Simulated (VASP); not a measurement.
Input of a VASP 6.6.1 run:

POSCAR

```
O
1.0
    0.0000000000      1.5863868670      1.5863868670
    1.5863868670      0.0000000000      1.5863868670
    1.5863868670      1.5863868670      0.0000000000
O
1
Direct
    0.0000000000      0.0000000000      0.0000000000
```

Contents of INCAR.step1:

```
PREC = Accurate
ENCUT = 660
ISMEAR = 1
SIGMA = 0.005
LREAL = False
LASPH = True
NELM = 120
NBANDS = 9
GGA = PE
ALGO = Normal
EDIFF = 1E-5
LWAVE = True
LCHARG = False
GGA_COMPAT = False
```

File INCAR.step2:

```
PREC = Accurate
ENCUT = 660
EDIFF = 1E-6
ISMEAR = 1
SIGMA = 0.005
LREAL = False
LASPH = True
NELM = 120
ALGO = Normal
ISIF = 2
LWAVE = False
LCHARG = True
METAGGA = R2SCAN
LMIXTAU = True
LELF = True
LVHAR = True
NBANDS = 9
ISTART = 1
GGA_COMPAT = False
```

Contents of KPOINTS:

```
regular mesh
0
Gamma
  16 16 16
```

Potentials or basis: VASP PAW PBE potentials, release 64 (O).

Command:

```sh
$ cat potpaw_PBE.64/O/POTCAR > POTCAR
$ cp INCAR.step1 INCAR
$ mpirun -np 1 vasp_std > vasp.out
$ cp INCAR.step2 INCAR
$ mpirun -np 1 vasp_std > vasp.out
```

Question: What does it give for the pressure?

Answer: -6.1 GPa.

Question: What does it give for the band gap on the k mesh?

Answer: Zero (bands 3 and 4 overlap by 3.46 eV).

Caveat: the cell stands under tension; the PAW data sets were made with another functional, which shifts forces and pressure a little.

Run time: the r2SCAN single point behind this took 23 s (wall time) on one MPI rank of Intel Xeon 6975P-C (Granite Rapids). The host was shared with other jobs.
